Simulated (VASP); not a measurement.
A run of VASP 6.6.1 is set up as follows.

INCAR

```
  ALGO = Normal
  EDIFF = 1E-6
  ENCUT = 500
  GGA = PE
  GGA_COMPAT = F
  ISIF = 2
  ISMEAR = 0
  LASPH = T
  LCHARG = F
  LREAL = F
  LWAVE = F
  NBANDS = 29
  NELM = 120
  PREC = Accurate
  SIGMA = 0.2
```

File KPOINTS:

```
k-points
0
Gamma
  4 4 3
```

POSCAR

```
AlIn2B2As
1.0
    2.8234339653     -4.1525716534      0.0000000000
    2.8234339653      4.1525716534      0.0000000000
    0.0000000000      0.0000000000      5.9432516518
Al In B As
1 2 2 1
Direct
    0.0000000000      0.0000000000      0.0000000000
    0.5000000000      0.5000000000      0.0000000000
    0.5000000000      0.5000000000      0.5000000000
    0.7684973212      0.2315026788      0.5000000000
    0.2315026788      0.7684973212      0.5000000000
    0.0000000000      0.0000000000      0.5000000000
```

Potentials or basis: VASP PAW PBE potentials, release 64 (Al, In_d, B, As).

Launch:

```console
$ cat potpaw_PBE.64/Al/POTCAR potpaw_PBE.64/In_d/POTCAR potpaw_PBE.64/B/POTCAR potpaw_PBE.64/As/POTCAR > POTCAR
$ mpirun -np 1 vasp_std > vasp.out
```

**Question.** Predict the band gap on the k mesh.

**Answer.** Zero (bands 20 and 21 overlap by 1.21 eV).

**Question.** Predict the largest force.

**Answer.** 0.050 eV/Å.

Forces on the atoms (eV/Å):
```
Al   0.000  0.000  0.000
In   0.000  0.000  0.000
In   0.000  0.000  0.000
B    0.000  0.050  0.000
B    0.000 -0.050  0.000
As   0.000  0.000  0.000
```

Caveat: spin-orbit coupling is left out, which moves the levels of the heavy elements.

The PBE single point behind this (6 atoms in its input) needed 56 s of wall time on one MPI rank of Intel Xeon 8481C. The host was shared, so the time is rough.
